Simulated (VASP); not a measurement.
Input of a VASP 6.6.1 run:

File INCAR:

```
SYSTEM = Li
PREC     = Accurate       ! precision mode
ENCUT    = 750            ! plane-wave cutoff, eV
EDIFF    = 1E-6           ! SCF threshold, eV
ISMEAR   = -1             ! smearing method
SIGMA    = 0.05           ! smearing width, eV
LREAL    = .FALSE.        ! projectors in reciprocal space
LASPH    = .TRUE.         ! aspherical terms in the spheres
NELM     = 120            ! most SCF steps
ALGO     = Normal         ! electronic algorithm
ISIF     = 2              ! what is computed and relaxed
LWAVE    = .FALSE.        ! write WAVECAR
LCHARG   = .FALSE.        ! write CHGCAR
GGA      = PS             ! functional
NBANDS   = 14             ! bands
GGA_COMPAT= .FALSE.
```

The input KPOINTS:

```
Automatic mesh
0
G
  10 10 3
  0 0 0
```

File POSCAR:

```
Li
1.0
    2.4160305074      0.0000000000      0.0000000000
   -1.2080152537      2.0923437957      0.0000000000
    0.0000000000      0.0000000000      7.9988030533
Li
4
Direct
    0.0000000000      0.0000000000      0.0000000000
    0.3333333333      0.6666666667      0.2500000000
    0.0000000000      0.0000000000      0.5000000000
    0.6666666667      0.3333333333      0.7500000000
```

Potentials or basis: VASP PAW PBE potentials, release 64 (Li_sv).

Run with:

```bash
$ cat potpaw_PBE.64/Li_sv/POTCAR > POTCAR
$ mpirun -np 1 vasp_std > vasp.out
```

(1) Estimate the band gap on the k mesh.

(2) Predict the pressure.

## Answers

(1) zero (bands 6 and 7 overlap by 5.01 eV).

(2) 29.6 GPa.

Caveat: the cell stands under pressure; the PAW data sets were made with another functional, which shifts forces and pressure a little.

Cost: the PBEsol single point behind this (4 atoms in its input) needed 12 s of wall time on one MPI rank of Intel Xeon 8481C. The host was shared with other jobs.
